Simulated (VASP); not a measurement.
Wanted: the native input for a VASP 6.6.1 run.

| Item | Value |
| --- | --- |
| Task | electric field gradients |
| Functional | PBE |
| Potentials or basis | VASP PAW PBE potentials, release 64 (La) |
| Cutoff | 400 eV |
| k mesh | 11 × 11 × 11 |
| Occupations | fermi-dirac, width 0.05 eV |
| Spin | no spin polarisation |
| Dipole correction | no |
| Further INCAR settings | ALGO = Normal; EDIFF = 1e-08; NBANDS = 12 |

The structure of La lies in POSCAR:

```
La
1.0
    3.3175402633      0.0000000000      0.0000000000
    0.0000000000      3.3175402633      0.0000000000
    0.0000000000      0.0000000000      3.3175402633
La
1
Direct
    0.0000000000      0.0000000000      0.0000000000
```

This isn't the form of La at room conditions, which is double hcp.

One way to write it, as run:

INCAR

```
SYSTEM = La
ALGO     = Normal         ! electronic algorithm
EDIFF    = 1E-8           ! SCF threshold, eV
ENCUT    = 400            ! plane-wave cutoff, eV
GGA      = PE             ! functional
GGA_COMPAT= .FALSE.      
ISIF     = 2              ! what is computed and relaxed
ISMEAR   = -1             ! smearing method
LASPH    = .TRUE.         ! aspherical terms in the spheres
LCHARG   = .FALSE.        ! write CHGCAR
LEFG     = .TRUE.       
LMAXMIX  = 6              ! l up to which the mixer works
LREAL    = .FALSE.        ! projectors in reciprocal space
LWAVE    = .FALSE.        ! write WAVECAR
NBANDS   = 12             ! bands
NELM     = 200            ! most SCF steps
PREC     = Accurate       ! precision mode
SIGMA    = 0.05           ! smearing width, eV
```

KPOINTS

```
k-points
0
G
  11 11 11
  0 0 0
```

Potentials or basis: VASP PAW PBE potentials, release 64 (La).

The run is started by

```bash
$ cat potpaw_PBE.64/La/POTCAR > POTCAR
$ mpirun -np 1 vasp_std > vasp.out
```

Results of the run:

```
Pressure                                : 0.0 GPa
Band gap on the k mesh                  : zero (an odd number of electrons rules out a gap without spin polarisation)
Largest electric field gradient by atom : under 0.05 V/Å² on every atom
```

Caveat: spin-orbit coupling is left out, which moves the levels of the heavy elements.

Wall time 22 s on 1 thread of Intel Xeon 8481C (shared host), peak memory 0.15 GiB.
